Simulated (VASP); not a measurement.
# Si3Cl2 (I4/mmm) in VASP: single point with PBE

Aim: the single point of Si3Cl2 with PBE.

All numbers are computed with VASP 6.6.1; they aren't measurements. Logs are shortened: lines on timing, memory, paths and dates and some standing lists are left out, and cuts for length are marked.

## 1. The cell of the first run

Symmetry: I4/mmm, No. 139, tetragonal system. The conventional cell has a = 4.887 Å, b = 4.887 Å, c = 9.753 Å, α = 90.00°, β = 90.00°, γ = 90.00°. Within 3.2 Å of Si (site symmetry 4/mmm) lie 4 Si at 2.44 Å. Within 3.2 Å of Si (site symmetry mmm) lie 2 Cl at 2.44 Å and 2 Si at 2.44 Å. Within 3.2 Å of Cl (site symmetry -4m2) lie 2 Si at 2.44 Å.

The cell was generated, and may not be a known phase.

## 2. Single point, PBE

File INCAR:

```
PREC     = Accurate       # precision mode
ENCUT    = 500            # plane-wave cutoff, eV
EDIFF    = 1E-6           # SCF threshold, eV
ISMEAR   = 0              # smearing method
SIGMA    = 0.2            # smearing width, eV
LREAL    = False          # projectors in reciprocal space
LASPH    = True           # aspherical terms in the spheres
NELM     = 120            # most SCF steps
ALGO     = Normal         # electronic algorithm
ISIF     = 2              # what is computed and relaxed
LWAVE    = False          # write WAVECAR
LCHARG   = False          # write CHGCAR
GGA      = PE             # functional
NBANDS   = 21             # bands
GGA_COMPAT= False
```

File KPOINTS:

```
regular mesh
0
Gamma
  5 5 5
```

File POSCAR:

```
Si3Cl2
1.0
   -2.4436856431      2.4436856431      4.8766964077
    2.4436856431     -2.4436856431      4.8766964077
    2.4436856431      2.4436856431     -4.8766964077
Si Cl
3 2
Direct
    0.5000000000      0.5000000000      0.0000000000
    0.5000000000      0.0000000000      0.5000000000
    0.0000000000      0.5000000000      0.5000000000
    0.7500000000      0.2500000000      0.5000000000
    0.2500000000      0.7500000000      0.5000000000
```

Potentials or basis: VASP PAW PBE potentials, release 64 (Si, Cl).

Launch:

```console
cat potpaw_PBE.64/Si/POTCAR potpaw_PBE.64/Cl/POTCAR > POTCAR
mpirun -np 1 vasp_std > vasp.out
```

OUTCAR:

```text
PREC = Accurate
   ENCUT = 500
   EDIFF = 1E-6
   ISMEAR = 0
   LREAL = False
   LASPH = True
   NELM = 120
   ISIF = 2
   GGA = PE

 ion  position               nearest neighbor table
   1  0.500  0.500  0.000-   2 2.44   3 2.44   2 2.44   3 2.44
   2  0.500  0.000  0.500-   4 2.44   5 2.44   1 2.44   1 2.44
   3  0.000  0.500  0.500-   4 2.44   5 2.44   1 2.44   1 2.44
   4  0.750  0.250  0.500-   2 2.44   3 2.44
   5  0.250  0.750  0.500-   2 2.44   3 2.44

  LATTYP: Found a body centered tetragonal cell.
 ALAT       =     4.8873712862
 C/A-ratio  =     1.9956316482

  Lattice vectors:

 A1 = (  -2.4436856431,   2.4436856431,   4.8766964077)
 A2 = (   2.4436856431,  -2.4436856431,   4.8766964077)
 A3 = (   2.4436856431,   2.4436856431,  -4.8766964077)

Analysis of symmetry for initial positions (statically):
=====================================================================
 Subroutine PRICEL returns:
 Original cell was already a primitive cell.

 Routine SETGRP: Setting up the symmetry group for a
 body centered tetragonal supercell.

 Subroutine GETGRP returns: Found 16 space group operations
 (whereof 16 operations were pure point group operations)
 out of a pool of 16 trial point group operations.

The static configuration has the point symmetry D_4h.

Analysis of symmetry for dynamics (positions and initial velocities):
=====================================================================
 Subroutine PRICEL returns:
 Original cell was already a primitive cell.

 Routine SETGRP: Setting up the symmetry group for a
 body centered tetragonal supercell.

 Subroutine GETGRP returns: Found 16 space group operations
 (whereof 16 operations were pure point group operations)
 out of a pool of 16 trial point group operations.

The dynamic configuration has the point symmetry D_4h.

 Subroutine INISYM returns: Found 16 space group operations
 (whereof 16 operations are pure point group operations),
 and found     1 'primitive' translations

----------------------------------------------------------------------------------------

                                     Primitive cell

  volume of cell :     116.4867

  direct lattice vectors                    reciprocal lattice vectors
    -2.443685643  2.443685643  4.876696408     0.000000000  0.204608969  0.102528425
     2.443685643 -2.443685643  4.876696408     0.204608969  0.000000000  0.102528425
     2.443685643  2.443685643 -4.876696408     0.204608969  0.204608969  0.000000000

  length of vectors
     5.977070093  5.977070093  5.977070093     0.228860018  0.228860018  0.289360779

  position of ions in fractional coordinates (direct lattice)
     0.500000000  0.500000000  0.000000000
     0.500000000  0.000000000  0.500000000
     0.000000000  0.500000000  0.500000000
     0.750000000  0.250000000  0.500000000
     0.250000000  0.750000000  0.500000000

  ion indices of the primitive-cell ions
   primitive index   ion index
                 1           1
                 2           2
                 3           3
                 4           4
                 5           5

----------------------------------------------------------------------------------------

 KPOINTS: regular mesh

Automatic generation of k-mesh.
 Grid dimensions read from file:
 generate k-points for:    5    5    5

 Generating k-lattice:

  Cartesian coordinates                     Fractional coordinates (reciprocal lattice)
     0.000000000  0.040921794  0.020505685     0.200000000 -0.000000000  0.000000000
     0.040921794  0.000000000  0.020505685    -0.000000000  0.200000000  0.000000000
     0.040921794  0.040921794  0.000000000     0.000000000  0.000000000  0.200000000

  Length of vectors
     0.045772004  0.045772004  0.057872156

  Shift w.r.t. Gamma in fractional coordinates (k-lattice)
     0.000000000  0.000000000  0.000000000

 Subroutine IBZKPT returns following result:
 ===========================================

 Found     18 irreducible k-points:

 Following reciprocal coordinates:
            Coordinates               Weight
  0.000000  0.000000  0.000000      1.000000
  0.200000 -0.000000  0.000000      8.000000
  0.400000 -0.000000  0.000000      8.000000
  0.200000  0.200000  0.000000      8.000000
  0.400000  0.200000  0.000000     16.000000
 -0.400000  0.200000 -0.000000     16.000000
[... 10 lines left out ...]
 -0.400000  0.400000  0.400000      4.000000
 -0.400000 -0.400000  0.400000      2.000000
   k-points           NKPTS =     18   k-points in BZ     NKDIM =     18   number of bands    NBANDS=     21
   number of dos      NEDOS =    301   number of ions     NIONS =      5
   total plane-waves  NPLWV = 110592
   dimension x,y,z NGX =    48 NGY =   48 NGZ =   48
   dimension x,y,z NGXF=    96 NGYF=   96 NGZF=   96
   ions per type =               3   2
   NGX,Y,Z   is equivalent  to a cutoff of  13.35, 13.35, 13.35 a.u.
   NGXF,Y,Z  is equivalent  to a cutoff of  26.70, 26.70, 26.70 a.u.
 SYSTEM =  unknown system
   PREC   = accura    normal or accurate (medium, high low for compatibility)
   ISTART =      0    job   : 0-new  1-cont  2-samecut
   ICHARG =      2    charge: 1-file 2-atom 10-const
   ISPIN  =      1    spin polarized calculation?
   LNONCOLLINEAR =      F non collinear calculations
   LSORBIT =      F    spin-orbit coupling
   LASPH  =      T    aspherical Exc in radial PAW
   ENCUT  =  500.0 eV  36.75 Ry    6.06 a.u.  10.90 10.90 10.90*2*pi/ulx,y,z
   NELM   =    120;   NELMIN=  2; NELMDL= -5     # of ELM steps
   EDIFF  = 0.1E-05   stopping-criterion for ELM
   LREAL  =      F    real-space projection
[... 7 lines left out ...]
   TEBEG  =    0.0;   TEEND  =   0.0 temperature during run
   PSTRESS=    0.0 pullay stress
   NELECT =      26.0000    total number of electrons
   NUPDOWN=      -1.0000    fix difference up-down
   EMIN   =  10.00;   EMAX   =-10.00  energy-range for DOS
   EFERMI =   0.00;   METHOD = LEGACY
   ISMEAR =     0;   SIGMA  =   0.20  broadening in eV -4-tet -1-fermi 0-gaus
   EFERMI_NEDOS =   21; number of points for ismear=-14 and -15
   IALGO  =     38    algorithm
   IMIX   =      4    mixing-type and parameters
     AMIX     =   0.40;   BMIX     =  1.00
     AMIX_MAG =   1.60;   BMIX_MAG =  1.00
  volume/ion in A,a.u.               =      23.30       157.22
  Fermi-wavevector in a.u.,A,eV,Ry     =   0.993056  1.876604 13.417529  0.986161
  Thomas-Fermi vector in A             =   2.124911
   LORBIT       =      0    0 simple, 1 ext, 2 COOP (PROOUT), +10 PAW based schemes
   GGA     = PE    functional components
   LHFCALC =     F    Hartree Fock is set to
   AEXX    =    0.0000 exact exchange contribution
   IVDW    =     0    specifies the selected vdW correction
   LEPSILON=     F    determine dielectric tensor
   LRPA    =     F    only Hartree local field effects (RPA)
 non-spin polarized calculation
 Gauss-broadening in eV      SIGMA  =   0.20
  energy-cutoff  :      500.00
  volume of cell :      116.49
 maximum number of plane-waves:      2979
 NGX is ok and might be reduce to    48
   NGX = 21   NGY = 21   NGZ = 21

 number of electron      26.0000001 magnetization

 Free energy of the ion-electron system (eV)
  ---------------------------------------------------
  ext. energy  EPLUGINS =         0.00000000
  ---------------------------------------------------
  free energy    TOTEN  =       -18.74620906 eV

  energy without entropy =      -18.71641472  energy(sigma->0) =      -18.73131189

 E-fermi :   4.0091     XC(G=0):  -8.8171

 val. band max:        3.9775601434   @ k =   0.2000   0.2000   0.0000
 cond. band min:       4.1944943834   @ k =  -0.2000   0.4000   0.2000
 fundamental gap:      0.2169342399
 Fermi energy:         4.0090960275

 k-point     1 :       0.0000    0.0000    0.0000
  band No.  band energies     occupation
      1     -12.2423      2.00000
      2     -11.5155      2.00000
      3      -5.9071      2.00000
      4      -3.9136      2.00000
      5      -2.7374      2.00000
      6      -0.3420      2.00000
[... 13 lines left out ...]
     20       9.7156      0.00000
     21      10.8087      0.00000

 k-point     2 :       0.2000   -0.0000    0.0000
  band No.  band energies     occupation
      1     -12.1658      2.00000
      2     -11.5778      2.00000
      3      -5.9308      2.00000
      4      -4.1520      2.00000
      5      -2.4639      2.00000
      6      -0.8625      2.00000
[... 13 lines left out ...]
     20       9.4820      0.00000
     21      10.5640      0.00000

 k-point     3 :       0.4000   -0.0000    0.0000
  band No.  band energies     occupation
      1     -11.9723      2.00000
      2     -11.7476      2.00000
      3      -5.9339      2.00000
      4      -4.5590      2.00000
      5      -2.1439      2.00000
      6      -0.7766      2.00000
[... 13 lines left out ...]
     20      10.1161      0.00000
     21      11.1493      0.00000

 k-point     4 :       0.2000    0.2000    0.0000
  band No.  band energies     occupation
      1     -12.0759      2.00000
      2     -11.6448      2.00000
      3      -6.0967      2.00000
      4      -4.0461      2.00000
      5      -2.5325      2.00000
      6      -1.1672      2.00000
[... 13 lines left out ...]
     20      10.5864      0.00000
     21      10.8300      0.00000

 k-point     5 :       0.4000    0.2000    0.0000
  band No.  band energies     occupation
      1     -11.9049      2.00000
      2     -11.7939      2.00000
      3      -5.9663      2.00000
      4      -4.2650      2.00000
      5      -2.9123      2.00000
      6      -0.7766      2.00000
[... 13 lines left out ...]
     20      10.0915      0.00000
     21      10.7619      0.00000

 k-point     6 :      -0.4000    0.2000   -0.0000
  band No.  band energies     occupation
      1     -11.9804      2.00000
      2     -11.7288      2.00000
      3      -5.6215      2.00000
      4      -4.6365      2.00000
      5      -2.6660      2.00000
      6      -1.6309      2.00000
[... 13 lines left out ...]
     20      10.1323      0.00000
     21      10.5476      0.00000

 k-point     7 :      -0.2000    0.2000    0.0000
  band No.  band energies     occupation
      1     -12.1280      2.00000
      2     -11.6087      2.00000
      3      -5.6422      2.00000
      4      -4.4484      2.00000
      5      -2.5616      2.00000
      6      -1.6395      2.00000
[... 13 lines left out ...]
     20      10.4109      0.00000
     21      10.6242      0.00000
[... 147 lines left out ...]
      1     -11.9859      2.00000
      2     -11.7011      2.00000
      3      -6.6631      2.00000
      4      -2.9495      2.00000
      5      -2.6457      2.00000
      6      -1.3402      2.00000
[... 13 lines left out ...]
     20       9.9004      0.00000
     21      10.7928      0.00000

 k-point    15 :      -0.2000   -0.4000    0.2000
  band No.  band energies     occupation
      1     -12.0744      2.00000
      2     -11.6330      2.00000
      3      -6.6017      2.00000
      4      -3.4344      2.00000
      5      -1.9023      2.00000
      6      -1.0372      2.00000
[... 13 lines left out ...]
     20       9.7453      0.00000
     21       9.8330      0.00000

 k-point    16 :      -0.2000   -0.2000    0.2000
  band No.  band energies     occupation
      1     -12.1846      2.00000
      2     -11.5479      2.00000
      3      -6.4170      2.00000
      4      -3.5026      2.00000
      5      -1.9902      2.00000
      6      -0.9569      2.00000
[... 13 lines left out ...]
     20       9.0249      0.00000
     21      10.0041      0.00000

 k-point    17 :      -0.4000    0.4000    0.4000
  band No.  band energies     occupation
      1     -12.0137      2.00000
      2     -11.6660      2.00000
      3      -6.9326      2.00000
      4      -2.5869      2.00000
      5      -1.8554      2.00000
      6      -1.2071      2.00000
[... 13 lines left out ...]
     20       9.8126      0.00000
     21      10.7570      0.00000

 k-point    18 :      -0.4000   -0.4000    0.4000
  band No.  band energies     occupation
      1     -12.0840      2.00000
      2     -11.5988      2.00000
      3      -7.0281      2.00000
      4      -2.3581      2.00000
      5      -1.3063      2.00000
      6      -1.3063      2.00000
[... 13 lines left out ...]
     20       8.6619      0.00000
     21      10.0349      0.00000

------------------------ aborting loop because EDIFF is reached ----------------------------------------

  FORCE on cell =-STRESS in cart. coord.  units (eV):
  Direction    XX          YY          ZZ          XY          YZ          ZX
  --------------------------------------------------------------------------------------
  -------------------------------------------------------------------------------------
  Total       -0.0459826     -0.0459826      0.2007772      0.0000000      0.0000000     -0.0000000
  in kB       -0.6324527     -0.6324527      2.7615226      0.0000000      0.0000000     -0.0000000
  external PRESSURE =       0.4988724 kB  Pullay stress =       0.0000000 kB

 VOLUME and BASIS-vectors are now :
 -----------------------------------------------------------------------------
  energy-cutoff  :      500.00
  volume of cell :      116.49
      direct lattice vectors                 reciprocal lattice vectors
    -2.443685643  2.443685643  4.876696408     0.000000000  0.204608969  0.102528425
     2.443685643 -2.443685643  4.876696408     0.204608969  0.000000000  0.102528425
     2.443685643  2.443685643 -4.876696408     0.204608969  0.204608969  0.000000000

 POSITION                                       TOTAL-FORCE (eV/Angst)
 -----------------------------------------------------------------------------------
      0.00000      0.00000      4.87670        -0.000000      0.000000      0.000000
      0.00000      2.44369      0.00000        -0.000000      0.000000      0.000000
      2.44369      0.00000      0.00000        -0.000000      0.000000      0.000000
      0.00000      2.44369      2.43835         0.000000     -0.000000      0.000000
      2.44369      0.00000      2.43835        -0.000000      0.000000     -0.000000
 -----------------------------------------------------------------------------------
    total drift:                               -0.000000     -0.000000      0.000000

  FREE ENERGIE OF THE ION-ELECTRON SYSTEM (eV)
  ---------------------------------------------------
  free  energy   TOTEN  =       -18.7462090593 eV

  energy  without entropy=      -18.7164147183  energy(sigma->0) =      -18.73131189
```

Run time: 82 s. Hardware: 1 thread of Intel Xeon 8481C, shared host; peak memory 0.3 GiB.

What came out:

```
Free energy            : -18.7462 eV
Pressure               : 0.0 GPa
Band gap on the k mesh : zero (bands 13 and 14 overlap by 0.94 eV)
```

The gap in the log of VASP goes by the Fermi energy; the results here count the filled bands.